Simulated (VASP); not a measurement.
Runs of VASP 6.6.1 on Na. The structure is that of space group P6_3/mmc (No. 194), or close to it. The cells are those of the table. This isn't the form of Na at room conditions, which is bcc.

```tsv
cell	k mesh	gap on the mesh (eV)	pressure (GPa)
a = 3.824, b = 3.824, c = 6.245 Å, angles 90.0, 90.0, 120.0°, 2 atoms	10 × 10 × 5	none	0.0
a = 3.824, b = 3.824, c = 6.245 Å, angles 90.0, 90.0, 120.0°, 2 atoms	11 × 11 × 6	none	0.0
a = 3.824, b = 3.824, c = 6.245 Å, angles 90.0, 90.0, 120.0°, 2 atoms	16 × 16 × 9	none	0.0
a = 3.772, b = 3.772, c = 6.161 Å, angles 90.0, 90.0, 120.0°, 2 atoms	11 × 11 × 6	none	(a)
a = 3.874, b = 3.874, c = 6.327 Å, angles 90.0, 90.0, 120.0°, 2 atoms	11 × 11 × 6	none	-0.2
```

Alike in all rows: task single point; level RPBE; potentials or basis VASP PAW PBE potentials, release 64 (Na_pv); no spin polarisation; cutoff (eV) 520; smearing fermi-dirac 0.1 eV.

**Question.** Fill in the values left out.

**Answer.** (a) 0.4.

Caveats: the PAW data sets were made with another functional, which shifts forces and pressure a little.

A gap of «none» marks levels without a gap at the run's occupations.

Timing: 5 timed runs behind this (RPBE single point; inputs of 2 atoms) needed 19 to 36 s of wall time each (median 23 s), on one MPI rank of Intel Xeon 6975P-C (Granite Rapids). Launch command: `mpirun -np 1 vasp_std > vasp.out`. The hosts were shared with other jobs, which can slow a run.
